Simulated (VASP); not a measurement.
Wanted: the native input for a VASP 6.6.1 run.

- Task: single point
- Functional: PBE
- Potentials or basis: VASP PAW PBE potentials, release 64 (Er_3, C), 4f in core
- Cutoff: 600 eV
- k mesh: 3 × 4 × 3
- Occupations: gaussian, width 0.2 eV
- Spin: no spin polarisation
- Dipole correction: no
- Further INCAR settings: ALGO = Normal; EDIFF = 1e-06; NBANDS = 31

The structure of ErC3 lies in POSCAR:

```
ErC3
1.0
    5.6741285044      0.0000000000     -0.2572065551
    0.0000000000      3.6161660265      0.0000000000
   -2.1765088507      0.0000000000      5.9092349431
Er C
2 6
Direct
    0.5000000000      0.0000000000      0.0000000000
    0.5000000000      0.5000000000      0.5000000000
    0.0000000000      0.0000000000      0.5000000000
    0.0000000000      0.5000000000      0.0000000000
    0.7500189425      0.4997905616      0.9204281502
    0.2499810575      0.9997905616      0.5795718498
    0.2499810575      0.5002094384      0.0795718498
    0.7500189425      0.0002094384      0.4204281502
```

The cell was generated, and may not be a known phase.

One way to write it, as run:

INCAR

```
SYSTEM = ErC3
ALGO     = Normal         ! electronic algorithm
EDIFF    = 1E-6           ! SCF threshold, eV
ENCUT    = 600            ! plane-wave cutoff, eV
GGA      = PE             ! functional
GGA_COMPAT= .False.      
ISIF     = 2              ! what is computed and relaxed
ISMEAR   = 0              ! smearing method
LASPH    = .True.         ! aspherical terms in the spheres
LCHARG   = .False.        ! write CHGCAR
LMAXMIX  = 6              ! l up to which the mixer works
LREAL    = .False.        ! projectors in reciprocal space
LWAVE    = .False.        ! write WAVECAR
NBANDS   = 31             ! bands
NELM     = 200            ! most SCF steps
PREC     = Accurate       ! precision mode
SIGMA    = 0.2            ! smearing width, eV
```

KPOINTS

```
k-points
0
Gamma
  3 4 3
  0 0 0
```

Potentials or basis: VASP PAW PBE potentials, release 64 (Er_3, C), 4f in core.

Launch:

```bash
$ cat potpaw_PBE.64/Er_3/POTCAR potpaw_PBE.64/C/POTCAR > POTCAR
$ mpirun -np 1 vasp_std > vasp.out
```

It gave:

| Quantity | Value |
| --- | --- |
| Pressure | 0.4 GPa |
| Largest force | 0.037 eV/Å |
| Band gap on the k mesh | zero (bands 21 and 22 overlap by 1.07 eV) |

Caveat: the k points lie up to 0.43 Å⁻¹ apart, too coarse for converged energies and pressures of a metal; spin-orbit coupling is left out, which moves the levels of the heavy elements; the 4f electrons are frozen in the core, so they carry no moment and show no levels.

It took 57 s on 1 thread of AMD EPYC 9R45 96-Core Processor (Zen 5), on a shared host, peak memory 0.24 GiB.
